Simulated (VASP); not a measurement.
Here is a VASP 6.6.1 calculation.

INCAR

```
PREC     = Accurate       # precision mode
ENCUT    = 600            # plane-wave cutoff, eV
EDIFF    = 1E-6           # SCF threshold, eV
ISMEAR   = 0              # smearing method
SIGMA    = 0.1            # smearing width, eV
LREAL    = False          # projectors in reciprocal space
LASPH    = True           # aspherical terms in the spheres
NELM     = 120            # most SCF steps
ALGO     = Normal         # electronic algorithm
ISIF     = 2              # what is computed and relaxed
LWAVE    = False          # write WAVECAR
LCHARG   = False          # write CHGCAR
GGA      = PE             # functional
NBANDS   = 30             # bands
GGA_COMPAT= False
```

File KPOINTS:

```
regular mesh
0
Gamma
  18 18 6
```

POSCAR

```
Cu2BO3
1.0
    2.6104987905      0.0000000000      0.0000000000
   -1.3052493953      2.2607582692      0.0000000000
    0.0000000000      0.0000000000      8.3642984097
Cu B O
2 1 3
Direct
    0.6666666667      0.3333333333      0.3304483731
    0.3333333333      0.6666666667      0.6695516269
    0.0000000000      0.0000000000      0.0000000000
    0.6666666667      0.3333333333      0.8949845826
    0.3333333333      0.6666666667      0.1050154174
    0.0000000000      0.0000000000      0.5000000000
```

Potentials or basis: VASP PAW PBE potentials, release 64 (Cu, B, O).

The run is started by

```sh
$ cat potpaw_PBE.64/Cu/POTCAR potpaw_PBE.64/B/POTCAR potpaw_PBE.64/O/POTCAR > POTCAR
$ mpirun -np 1 vasp_std > vasp.out
```

Task: What does it give for the band gap on the k mesh?

Result: Zero (an odd number of electrons rules out a gap without spin polarisation).

Task: Estimate the largest force.

Result: 0.046 eV/Å.

Task: What does it give for the pressure?

Result: 0.1 GPa.

Forces in eV/Å, atoms in the order of the input:
```
Cu   0.000  0.000 -0.046
Cu   0.000  0.000  0.046
B    0.000  0.000  0.000
O    0.000  0.000 -0.007
O    0.000  0.000  0.007
O    0.000  0.000  0.000
```

Caveat: an odd number of electrons without spin polarisation forces a metal; a magnetic or distorted state may lie lower; semilocal functionals often make such compounds metallic where correlation or magnetic order opens a gap, which also shifts bond lengths. With open d or f shells a metallic result of PBE can be an artefact of self-interaction; +U or a hybrid may open a gap.

Time and hardware: the PBE single point behind this (6 atoms in its input) needed 11 min (wall time) on one MPI rank of Intel Xeon 8259CL. The host was shared with other jobs, which can slow a run.
